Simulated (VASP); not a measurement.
# HgTe: single point with r2SCAN

The system is HgTe.

```
Hg Te
1.0
     4.65544    0.00000    0.00000
    -2.32772    4.03173    0.00000
     0.00000    0.00000   10.42319
Hg Te
3 3
Direct
  0.31614 0.31614 0.00000
  0.00000 0.68386 0.66667
  0.68386 0.00000 0.33333
  0.48557 0.48557 0.50000
  0.00000 0.51443 0.16667
  0.51443 0.00000 0.83333
```

```yaml
Program: VASP 6.6.1
Task: single point
Functional: r2SCAN
Potentials_or_basis: VASP PAW PBE potentials, release 64 (Hg, Te)
Cutoff: 520 eV
k_mesh: 6 × 6 × 4
Occupations: gaussian, width 0.05 eV
Spin: no spin polarisation
```

```json
{
  "Largest force": "0.041 eV/Å"
}
```

Forces in eV/Å, atoms in the order of the input:
```
Hg   0.009  0.016  0.000
Hg   0.009 -0.016  0.000
Hg  -0.019  0.000  0.000
Te  -0.020 -0.035  0.000
Te  -0.020  0.035  0.000
Te   0.041  0.000  0.000
```

Levels at points of the mesh, in eV from the Fermi level:
```
           k point  band 25  band 26  band 27  band 28  band 29  band 30
(0.00, 0.00, 0.00)     0.32     0.36     0.36     1.47     3.19     3.19
(0.50, 0.00, 0.00)    -0.76    -0.47    -0.31     1.68     2.56     2.69
(0.00, 0.00, 0.50)     0.28     0.28     0.53     2.36     2.36     3.29
(0.50, 0.00, 0.50)    -1.30    -0.48    -0.21     1.90     2.45     3.52
```

It took 8.4 min on 1 thread of AMD EPYC 9R45 96-Core Processor (Zen 5) (shared host), peak memory 0.4 GiB.

Caveat: the cell carries a net charge on a neutralising background, which shifts energy and pressure; the cell is charged against a uniform background, so pressure and absolute levels hang on convention; the PAW data sets were made with another functional, which shifts forces and pressure a little; spin-orbit coupling is left out, which moves the levels of the heavy elements.
